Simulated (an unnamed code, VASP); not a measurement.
# One calculation of Si3Ru4, two programs

```
Si Ru
1.0
     4.26686    0.00000    0.00000
    -2.13343    3.69521    0.00000
     0.00000    0.00000    7.03360
Si Ru
3 4
Cartesian
  0.0000 2.4635 3.5168
  2.1334 1.2317 3.5168
  0.0000 0.0000 3.5168
  0.0000 2.4635 0.0000
  2.1334 1.2317 0.0000
  0.0000 0.0000 5.7623
  0.0000 0.0000 1.2713
```

Alike in both runs: functional PBE; k mesh 5 × 5 × 3; occupations gaussian, width 0.2 eV; no spin polarisation.

The unnamed code relaxed the structure, and its values are those at the end. VASP's run is a single point on that final structure, the one shown.

```csv
,VASP,unnamed code
version,VASP 6.6.1,unnamed code
potentials or method,"VASP PAW PBE potentials, release 64 (Si, Ru_pv), cutoff 500 eV","scalar-relativistic, plane waves, PAW"
valence electrons in the cell,68,76
```

```tsv
	VASP	unnamed code	unnamed code less VASP
gap on the k mesh at the Fermi level (eV)	none	none	-
pressure (GPa)	0.0	0.0	+0.02
rms of the force components (eV/Å)	0.010	0.001	-0.0090
```

A gap of «none» marks a metal or a gap that the smearing closes. The functional is the same, so the differences come from potentials, cutoffs and numerics. VASP's potentials hold 68 valence electrons a cell and the unnamed code's 76, so a difference there can come from the potentials and not from the codes.

Time and hardware:

- unnamed code: 11 s of wall time on 1 thread of an Intel Xeon Gold 6455B (Sapphire Rapids), started by `dft run input.yaml --threads 1 --pin off --max-ram 2560MiB --backend cpu --events-out ev --progress --plain --runs-dir out`.

Each time is that of a single run on a host shared with other jobs, which can slow it. The unnamed code's time covers its whole relaxation, of 7 steps. The unnamed code was a development build.
